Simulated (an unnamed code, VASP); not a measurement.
Zr2HS4 in VASP and in the unnamed code

File INCAR:

```
PREC = Accurate
ENCUT = 400
EDIFF = 1E-6
ISMEAR = 0
SIGMA = 0.05
LREAL = F
LASPH = T
NELM = 120
ALGO = Normal
ISIF = 2
LWAVE = F
LCHARG = T
LDIPOL = T
IDIPOL = 3
DIPOL = 0.5 0.5 0.278
GGA = PE
IVDW = 12
LELF = T
LVHAR = T
LVACPOTAV = T
NBANDS = 62
GGA_COMPAT = F
NELMDL = -8
```

File KPOINTS:

```
Automatic mesh
0
Gamma
  6 6 1
```

The input POSCAR:

```
Zr2HS4
1.0
    7.2976778227      0.0000000000      0.0000000000
   -3.6488389114      6.3199743831      0.0000000000
    0.0000000000      0.0000000000     20.9171506047
S Zr H
8 4 2
Direct
    0.3333333333      0.1666666667      0.1912306354
    0.3333333333      0.6666666667      0.1912306354
    0.8333333333      0.1666666667      0.1912306354
    0.8333333333      0.6666666667      0.1912306354
    0.1666666667      0.3333333333      0.3306927762
    0.1666666667      0.8333333333      0.3306927762
    0.6666666667      0.3333333333      0.3306927762
    0.6666666667      0.8333333333      0.3306927762
    0.0000000000      0.0000000000      0.2609617058
    0.0000000000      0.5000000000      0.2609617058
    0.5000000000      0.0000000000      0.2609617058
    0.5000000000      0.5000000000      0.2609617058
    0.2866163718      0.7133836282      0.3828031244
    0.3800502948      0.6199497052      0.3828031244
```

Input for the unnamed code:

```yaml
crystal:
  lattice:
    - [7.2976778227, 0.0, 0.0]
    - [-3.6488389114, 6.3199743831, 0.0]
    - [0.0, 0.0, 20.9171506047]
  atoms:
    - { symbol: S, position: [0.3333333333, 0.1666666667, 0.1912306354] }
    - { symbol: S, position: [0.3333333333, 0.6666666667, 0.1912306354] }
    - { symbol: S, position: [0.8333333333, 0.1666666667, 0.1912306354] }
    - { symbol: S, position: [0.8333333333, 0.6666666667, 0.1912306354] }
    - { symbol: Zr, position: [0.0, 0.0, 0.2609617058] }
    - { symbol: Zr, position: [0.0, 0.5, 0.2609617058] }
    - { symbol: Zr, position: [0.5, 0.0, 0.2609617058] }
    - { symbol: Zr, position: [0.5, 0.5, 0.2609617058] }
    - { symbol: S, position: [0.1666666667, 0.3333333333, 0.3306927762] }
    - { symbol: S, position: [0.1666666667, 0.8333333333, 0.3306927762] }
    - { symbol: S, position: [0.6666666667, 0.3333333333, 0.3306927762] }
    - { symbol: S, position: [0.6666666667, 0.8333333333, 0.3306927762] }
    - { symbol: H, position: [0.2866163718, 0.7133836282, 0.3828031244] }
    - { symbol: H, position: [0.3800502948, 0.6199497052, 0.3828031244] }
basis:
  ecutwfc: 420
kpoints:
  mp_grid: { grid: [6, 6, 1] }
hamiltonian:
  xc: pbe
  pseudopotentials: { kind: paw, paw: { folder: soft_1 } }
  dispersion: d3bj
scf:
  occupations: { method: gaussian, width: 0.05 }
output:
  forces: true
  eigenvalues: true
efield:
  axis: 3
  dipole_correction: true
  ramp_width: 0.04
```

Alike in both runs: task single point; functional PBE; dispersion D3(BJ); k mesh 6 × 6 × 1; occupations gaussian, width 0.05 eV; no spin polarisation.

```csv
,VASP,unnamed code
version,VASP 6.6.1,unnamed code
potentials or method,"VASP PAW PBE potentials, release 64 (S, Zr_sv, H)","scalar-relativistic, plane waves, PAW"
plane-wave cutoff (eV),400,420
valence electrons in the cell,98,98
```

VASP gave:

* gap on the k mesh at the Fermi level (eV): 0.61
* least direct gap on the mesh (eV): 0.61
* rms of the force components (eV/Å): 0.782

**Question.** Which values does the unnamed code return?

**Answer.** gap on the k mesh at the Fermi level (eV): 0.61; least direct gap on the mesh (eV): 0.61; rms of the force components (eV/Å): 0.779.

Cost of the runs:

|  | VASP | unnamed code |
| --- | --- | --- |
| wall time | not given | 56 s |
| run on | 1 core | 2 threads |
| processor | Intel Xeon Platinum 8259CL (Skylake/Cascade Lake) | Arm Neoverse V1 |
| launch command | `mpirun -np 1 vasp_std > vasp.out` | `dft run input.yaml --threads 2 --pin off --max-ram 6144MiB --backend cpu --events-out ev --progress --plain --runs-dir out` |

Each run was timed once on a host shared with other jobs, which can slow it. A run may also have computed things that aren't shown. The unnamed code was a development build. These times show the scale of the cost.
